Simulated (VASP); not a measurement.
Wanted: the native input for a VASP 6.6.1 run.

* Task: single point
* Functional: PBEsol
* Potentials or basis: VASP PAW PBE potentials, release 64 (W_sv, Se)
* Cutoff: 520 eV
* k mesh: 12 × 12 × 2
* Occupations: gaussian, width 0.05 eV
* Spin: no spin polarisation
* Dipole correction: no
* Further INCAR settings: ALGO = Normal; EDIFF = 1e-07; NBANDS = 35

The structure of WSe2 lies in POSCAR:

```
WSe2
1.0
    3.4177917005      0.0000000000      0.0000000000
   -1.7088958502      2.8324348684      0.0000000000
    0.0000000000      0.0000000000     23.9834862109
W Se
2 4
Direct
    0.6666666667      0.3333333333      0.1376486583
    0.3333333333      0.6666666667      0.8623513417
    0.3333333333      0.6666666667      0.2073654518
    0.6666666667      0.3333333333      0.9321646899
    0.3333333333      0.6666666667      0.0678353101
    0.6666666667      0.3333333333      0.7926345482
```

This cell differs from its parent crystal: strain +0.0450 x Voigt [1, 0, 0, 0, 0, 0].

These files were run (other wordings do the same):

INCAR

```
PREC = Accurate ; ENCUT = 520
EDIFF = 1E-7 ; ISMEAR = 0
SIGMA = 0.05 ; LREAL = False
LASPH = True ; NELM = 60
ALGO = Normal ; ISIF = 2
LWAVE = False ; LCHARG = False
GGA = PS ; NBANDS = 35
```

KPOINTS

```
regular mesh
0
Gamma
  12 12 2
```

Potentials or basis: VASP PAW PBE potentials, release 64 (W_sv, Se).

Command:

```sh
$ cat potpaw_PBE.64/W_sv/POTCAR potpaw_PBE.64/Se/POTCAR > POTCAR
$ mpirun -np 1 vasp_std > vasp.out
```

Results of the run:

```json
{
  "Largest force": "0.429 eV/Å",
  "Band gap on the k mesh": "1.31 eV (least direct gap 1.41 eV)"
}
```

Caveat: the cell differs from its parent crystal (strain +0.0450 x Voigt [1, 0, 0, 0, 0, 0]); there is no dipole correction, which matters where the two faces differ; the PAW data sets were made with another functional, which shifts forces and pressure a little; spin-orbit coupling is left out, which moves the levels of the heavy elements.

Wall time 24 min on 1 thread of Intel Xeon 8259CL, with other jobs on the host, peak memory 0.77 GiB.
